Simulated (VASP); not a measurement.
Wanted: the native input for a VASP 6.6.1 run.

```yaml
Task: single point
Functional: PBE
Dispersion: D3(BJ)
Potentials_or_basis: VASP PAW PBE potentials, release 64 (P)
Cutoff: 520 eV
k_mesh: 9 × 9 × 1
Occupations: gaussian, width 0.02 eV
Spin: no spin polarisation
Dipole_correction: yes
Further_INCAR_settings: ALGO = Normal; EDIFF = 1e-06; NBANDS = 12
```

The structure of P lies in POSCAR:

```
P
1.0
    3.4490000000      0.0000000000      0.0000000000
   -1.7245000000      2.9869216177      0.0000000000
    0.0000000000      0.0000000000     28.0000000000
P
2
Direct
    0.3333333333      0.6666666667      0.5333571429
    0.6666666667      0.3333333333      0.4666428571
```

The input as run:

INCAR

```
SYSTEM = P
  PREC = Accurate
  ENCUT = 520
  EDIFF = 1E-6
  ISMEAR = 0
  SIGMA = 0.02
  LREAL = .FALSE.
  LASPH = .TRUE.
  NELM = 80
  ALGO = Normal
  ISIF = 2
  LWAVE = .FALSE.
  LCHARG = .FALSE.
  LDIPOL = .TRUE.
  IDIPOL = 3
  DIPOL = 0.5 0.5 0.500
  GGA = PE
  IVDW = 12
  NBANDS = 12
```

KPOINTS

```
regular mesh
0
G
  9 9 1
  0 0 0
```

Potentials or basis: VASP PAW PBE potentials, release 64 (P).

Launch:

```sh
$ cat potpaw_PBE.64/P/POTCAR > POTCAR
$ mpirun -np 1 vasp_std > vasp.out
```

Results of the run:

```yaml
Largest_force: 4.484 eV/Å
Band_gap_on_the_k_mesh: zero (band 5 reaches -2.40 eV, above the bottom of band 6 at -3.30 eV)
Dispersion_energy_per_atom: -0.182 eV
```

It took 2 min on 1 thread of AMD EPYC 7R13, with other jobs on the host, peak memory 0.35 GiB.
